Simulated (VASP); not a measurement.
# SbP in VASP: single point with PBE+D3(BJ)

Aim: the single point of SbP with PBE+D3(BJ).

Program: VASP 6.6.1. These are calculated values, not measurements. Logs are shortened: lines on timing, memory, paths and dates and some standing lists are left out, and cuts for length are marked.

### 1 The cell of the first run

The cell holds a slab with vacuum, 4 atoms: a = 3.696 Å, b = 3.696 Å, c = 20.385 Å, α = 90.00°, β = 90.00°, γ = 120.00°.

### 2 Single point, PBE+D3(BJ)

Contents of INCAR:

```
PREC     = Accurate       # precision mode
ENCUT    = 400            # plane-wave cutoff, eV
EDIFF    = 1E-6           # SCF threshold, eV
ISMEAR   = 0              # smearing method
SIGMA    = 0.05           # smearing width, eV
LREAL    = F              # projectors in reciprocal space
LASPH    = T              # aspherical terms in the spheres
NELM     = 120            # most SCF steps
ALGO     = Normal         # electronic algorithm
ISIF     = 2              # what is computed and relaxed
LWAVE    = F              # write WAVECAR
LCHARG   = F              # write CHGCAR
LDIPOL   = T            
IDIPOL   = 3            
DIPOL    = 0.5 0.5 0.396
GGA      = PE             # functional
IVDW     = 12             # dispersion correction
NBANDS   = 18             # bands
GGA_COMPAT= F            
NELMDL   = -8
```

Contents of KPOINTS:

```
regular mesh
0
Gamma
  11 11 1
```

Contents of POSCAR:

```
SbP
1.0
    3.6961416614      0.0000000000      0.0000000000
   -1.8480708307      3.2009525747      0.0000000000
    0.0000000000      0.0000000000     20.3851464766
P Sb
2 2
Direct
    0.3333333333      0.6666666667      0.2915148657
    0.6666666667      0.8333333333      0.5707659001
    0.6666666667      0.3333333333      0.2207489657
    0.3333333333      1.1666666667      0.5000000000
```

Potentials or basis: VASP PAW PBE potentials, release 64 (P, Sb).

Launch:

```console
cat potpaw_PBE.64/P/POTCAR potpaw_PBE.64/Sb/POTCAR > POTCAR
mpirun -np 1 vasp_std > vasp.out
```

OUTCAR:

```text
PREC = Accurate
   ENCUT = 400
   EDIFF = 1E-6
   ISMEAR = 0
   LREAL = F
   LASPH = T
   NELM = 120
   ISIF = 2
   GGA = PE
   IVDW = 12
   NELMDL = -8
 IVDW          = 12

 ion  position               nearest neighbor table
   1  0.333  0.667  0.292-   3 2.58   3 2.58   3 2.58
   2  0.667  0.833  0.571-   4 2.58   4 2.58   4 2.58
   3  0.667  0.333  0.221-   1 2.58   1 2.58   1 2.58
   4  0.333  0.167  0.500-   2 2.58   2 2.58   2 2.58

  LATTYP: Found a hexagonal cell.
 ALAT       =     3.6961416614
 C/A-ratio  =     5.5152503189

  Lattice vectors:

 A1 = (   3.6961416614,   0.0000000000,   0.0000000000)
 A2 = (  -1.8480708307,   3.2009525747,   0.0000000000)
 A3 = (   0.0000000000,   0.0000000000,  20.3851464766)

Analysis of symmetry for initial positions (statically):
=====================================================================
 Subroutine PRICEL returns:
 Original cell was already a primitive cell.

 Routine SETGRP: Setting up the symmetry group for a
 hexagonal supercell.

 Subroutine GETGRP returns: Found  2 space group operations
 (whereof  2 operations were pure point group operations)
 out of a pool of 24 trial point group operations.

The static configuration has the point symmetry C_1h.

Analysis of symmetry for dynamics (positions and initial velocities):
=====================================================================
 Subroutine PRICEL returns:
 Original cell was already a primitive cell.

 Routine SETGRP: Setting up the symmetry group for a
 hexagonal supercell.

 Subroutine GETGRP returns: Found  2 space group operations
 (whereof  2 operations were pure point group operations)
 out of a pool of 24 trial point group operations.

The dynamic configuration has the point symmetry C_1h.

 Subroutine INISYM returns: Found  2 space group operations
 (whereof  2 operations are pure point group operations),
 and found     1 'primitive' translations

----------------------------------------------------------------------------------------

                                     Primitive cell

  volume of cell :     241.1802

  direct lattice vectors                    reciprocal lattice vectors
     3.696141661  0.000000000  0.000000000     0.270552401  0.156203501  0.000000000
    -1.848070831  3.200952575  0.000000000     0.000000000  0.312407003  0.000000000
     0.000000000  0.000000000 20.385146477     0.000000000  0.000000000  0.049055326

  length of vectors
     3.696141661  3.696141661 20.385146477     0.312407003  0.312407003  0.049055326

  position of ions in fractional coordinates (direct lattice)
     0.333333333  0.666666667  0.291514866
     0.666666667  0.833333333  0.570765900
     0.666666667  0.333333333  0.220748966
     0.333333333  0.166666667  0.500000000

  ion indices of the primitive-cell ions
   primitive index   ion index
                 1           1
                 2           2
                 3           3
                 4           4

----------------------------------------------------------------------------------------

 KPOINTS: regular mesh

Automatic generation of k-mesh.
 Grid dimensions read from file:
 generate k-points for:   11   11    1

 Generating k-lattice:

  Cartesian coordinates                     Fractional coordinates (reciprocal lattice)
     0.024595673  0.014200318  0.000000000     0.090909091  0.000000000  0.000000000
     0.000000000  0.028400637  0.000000000     0.000000000  0.090909091  0.000000000
     0.000000000  0.000000000  0.049055326     0.000000000  0.000000000  1.000000000

  Length of vectors
     0.028400637  0.028400637  0.049055326

  Shift w.r.t. Gamma in fractional coordinates (k-lattice)
     0.000000000  0.000000000  0.000000000

 Subroutine IBZKPT returns following result:
 ===========================================

 Found     36 irreducible k-points:

 Following reciprocal coordinates:
            Coordinates               Weight
  0.000000  0.000000  0.000000      1.000000
  0.090909  0.000000  0.000000      2.000000
  0.000000  0.090909  0.000000      4.000000
  0.181818  0.000000  0.000000      2.000000
  0.000000  0.181818  0.000000      4.000000
  0.272727 -0.000000  0.000000      2.000000
[... 16 lines left out ...]
  0.454545  0.090909  0.000000      2.000000
 -0.090909 -0.454545  0.000000      4.000000
 [... further k-points ...]
   k-points           NKPTS =     36   k-points in BZ     NKDIM =     36   number of bands    NBANDS=     18
   number of dos      NEDOS =    301   number of ions     NIONS =      4
   total plane-waves  NPLWV =  80640
   dimension x,y,z NGX =    24 NGY =   24 NGZ =  140
   dimension x,y,z NGXF=    48 NGYF=   48 NGZF=  280
   ions per type =               2   2
   NGX,Y,Z   is equivalent  to a cutoff of  10.79, 10.79, 11.42 a.u.
   NGXF,Y,Z  is equivalent  to a cutoff of  21.59, 21.59, 22.83 a.u.
 SYSTEM =  unknown system
   PREC   = accura    normal or accurate (medium, high low for compatibility)
   ISTART =      0    job   : 0-new  1-cont  2-samecut
   ICHARG =      2    charge: 1-file 2-atom 10-const
   ISPIN  =      1    spin polarized calculation?
   LNONCOLLINEAR =      F non collinear calculations
   LSORBIT =      F    spin-orbit coupling
   LASPH  =      T    aspherical Exc in radial PAW
   ENCUT  =  400.0 eV  29.40 Ry    5.42 a.u.   6.03  6.03 33.24*2*pi/ulx,y,z
   NELM   =    120;   NELMIN=  2; NELMDL= -8     # of ELM steps
   EDIFF  = 0.1E-05   stopping-criterion for ELM
   LREAL  =      F    real-space projection
   EDIFFG = 0.1E-04   stopping-criterion for IOM
   NSW    =      0    number of steps for IOM
   IBRION =     -1    ionic relax: 0-MD 1-quasi-New 2-CG
   NFREE  =      0    steps in history (QN), initial steepest desc. (CG)
   ISIF   =      2    stress and relaxation
   ISYM   =      2    0-nonsym 1-usesym 2-fastsym
   POTIM  = 0.5000    time-step for ionic-motion
   TEBEG  =    0.0;   TEEND  =   0.0 temperature during run
   PSTRESS=    0.0 pullay stress
   NELECT =      20.0000    total number of electrons
   NUPDOWN=      -1.0000    fix difference up-down
   EMIN   =  10.00;   EMAX   =-10.00  energy-range for DOS
   EFERMI =   0.00;   METHOD = LEGACY
   ISMEAR =     0;   SIGMA  =   0.05  broadening in eV -4-tet -1-fermi 0-gaus
   EFERMI_NEDOS =   21; number of points for ismear=-14 and -15
   IALGO  =     38    algorithm
   IMIX   =      4    mixing-type and parameters
     AMIX     =   0.40;   BMIX     =  1.00
     AMIX_MAG =   1.60;   BMIX_MAG =  1.00
  volume/ion in A,a.u.               =      60.30       406.89
  Fermi-wavevector in a.u.,A,eV,Ry     =   0.713900  1.349076  6.934260  0.509654
  Thomas-Fermi vector in A             =   1.801659
   LORBIT       =      0    0 simple, 1 ext, 2 COOP (PROOUT), +10 PAW based schemes
   GGA     = PE    functional components
   LHFCALC =     F    Hartree Fock is set to
   AEXX    =    0.0000 exact exchange contribution
   IVDW    =    12    specifies the selected vdW correction
   LEPSILON=     F    determine dielectric tensor
   LRPA    =     F    only Hartree local field effects (RPA)
 non-spin polarized calculation
 Gauss-broadening in eV      SIGMA  =   0.05
  energy-cutoff  :      400.00
  volume of cell :      241.18
 maximum number of plane-waves:      4424
   NGX = 13   NGY = 13   NGZ = 67

 number of electron      19.9999998 magnetization

 dipolmoment           0.000000      0.000000      0.092926 electrons x Angstroem

 Free energy of the ion-electron system (eV)
  ---------------------------------------------------
  ext. energy  EPLUGINS =         0.00000000
  ---------------------------------------------------
  free energy    TOTEN  =       -18.46704423 eV

  energy without entropy =      -18.46704423  energy(sigma->0) =      -18.46704423

 E-fermi :  -0.2580     XC(G=0):  -4.8357

 val. band max:       -0.5136473706   @ k =   0.0000   0.0000   0.0000
 cond. band min:       0.4787101113   @ k =   0.0000   0.3636   0.0000
 fundamental gap:      0.9923574818
 Fermi energy:        -0.2580404879

 k-point     1 :       0.0000    0.0000    0.0000
  band No.  band energies     occupation
      1     -13.5902      2.00000
      2     -12.9318      2.00000
      3      -7.4474      2.00000
      4      -6.7577      2.00000
      5      -1.8023      2.00000
      6      -1.1726      2.00000
[... 10 lines left out ...]
     17       3.5536      0.00000
     18       4.8877      0.00000

 k-point     2 :       0.0909    0.0000    0.0000
  band No.  band energies     occupation
      1     -13.4820      2.00000
      2     -12.8236      2.00000
      3      -7.4084      2.00000
      4      -6.7209      2.00000
      5      -2.0324      2.00000
      6      -1.7503      2.00000
[... 10 lines left out ...]
     17       3.7056      0.00000
     18       5.0014      0.00000

 k-point     3 :       0.0000    0.0909    0.0000
  band No.  band energies     occupation
      1     -13.4820      2.00000
      2     -12.8236      2.00000
      3      -7.4082      2.00000
      4      -6.7211      2.00000
      5      -2.0328      2.00000
      6      -1.7504      2.00000
[... 10 lines left out ...]
     17       3.7061      0.00000
     18       5.0016      0.00000

 k-point     4 :       0.1818    0.0000    0.0000
  band No.  band energies     occupation
      1     -13.1610      2.00000
      2     -12.5026      2.00000
      3      -7.3551      2.00000
      4      -6.6752      2.00000
      5      -3.3843      2.00000
      6      -2.7235      2.00000
[... 375 lines left out ...]
      4      -8.0287      2.00000
      5      -4.4247      2.00000
      6      -3.7520      2.00000
[... 10 lines left out ...]
     17       5.0268      0.00000
     18       5.7640      0.00000

 k-point    23 :       0.4545    0.0909    0.0000
  band No.  band energies     occupation
      1     -11.1073      2.00000
      2     -10.4480      2.00000
      3      -9.1979      2.00000
      4      -8.5400      2.00000
      5      -4.3167      2.00000
      6      -3.6484      2.00000
[... 10 lines left out ...]
     17       4.7033      0.00000
     18       5.6525      0.00000

 k-point    24 :      -0.0909   -0.4545    0.0000
  band No.  band energies     occupation
      1     -11.1072      2.00000
      2     -10.4482      2.00000
      3      -9.1976      2.00000
      4      -8.5402      2.00000
      5      -4.3129      2.00000
      6      -3.6529      2.00000
[... 10 lines left out ...]
     17       4.8451      0.00000
     18       5.5654      0.00000

 [... further k-points ...]

------------------------ aborting loop because EDIFF is reached ----------------------------------------

 vacuum level on the upper side and lower side of the slab       (xc-potential included)         0.494        -0.864

 Edisp (eV)   -1.02868

 E8    (eV) :    -0.4537

  FORCE on cell =-STRESS in cart. coord.  units (eV):
  Direction    XX          YY          ZZ          XY          YZ          ZX
  --------------------------------------------------------------------------------------
  -------------------------------------------------------------------------------------
  Total      -0.10221    -0.07959    -0.34287    -0.01959     0.00116     0.00202
  in kB      -0.67902    -0.52875    -2.27771    -0.13014     0.00773     0.01339
  external pressure =       -1.16 kB  Pullay stress =        0.00 kB

 VOLUME and BASIS-vectors are now :
 -----------------------------------------------------------------------------
  energy-cutoff  :      400.00
  volume of cell :      241.18
      direct lattice vectors                 reciprocal lattice vectors
     3.696141661  0.000000000  0.000000000     0.270552401  0.156203501  0.000000000
    -1.848070831  3.200952575  0.000000000     0.000000000  0.312407003  0.000000000
     0.000000000  0.000000000 20.385146477     0.000000000  0.000000000  0.049055326

 POSITION                                       TOTAL-FORCE (eV/Angst)
 -----------------------------------------------------------------------------------
     -0.00000      2.13397      5.94257        -0.001404     -0.000810      0.119240
      0.92404      2.66746     11.63515         0.000779      0.000450      0.039829
      1.84807      1.06698      4.50000         0.000796      0.000460     -0.022275
      0.92404      0.53349     10.19257        -0.000171     -0.000099     -0.136794
 -----------------------------------------------------------------------------------
    total drift:                                0.000015      0.000008     -0.000569

  FREE ENERGIE OF THE ION-ELECTRON SYSTEM (eV)
  ---------------------------------------------------
  free  energy   TOTEN  =       -19.4957208494 eV

  energy  without entropy=      -19.4957208494  energy(sigma->0) =      -19.49572085

 vacuum level on the upper side and lower side of the slab         5.282         3.855
```

Wall time 3.3 min (1 thread of AMD EPYC 7R43 (Zen 3), shared host); peak memory 0.26 GiB.

What came out:

```yaml
Free_energy: -19.4957 eV
Largest_force: 0.137 eV/Å
Band_gap_on_the_k_mesh: 0.99 eV (least direct gap 1.38 eV)
Dispersion_energy_per_atom: -0.257 eV
```

Forces on the atoms (eV/Å):
```
P   -0.001 -0.001  0.119
P    0.001  0.000  0.040
Sb   0.001  0.000 -0.022
Sb   0.000  0.000 -0.137
```

Caveat: spin-orbit coupling is left out, which moves the levels of the heavy elements.
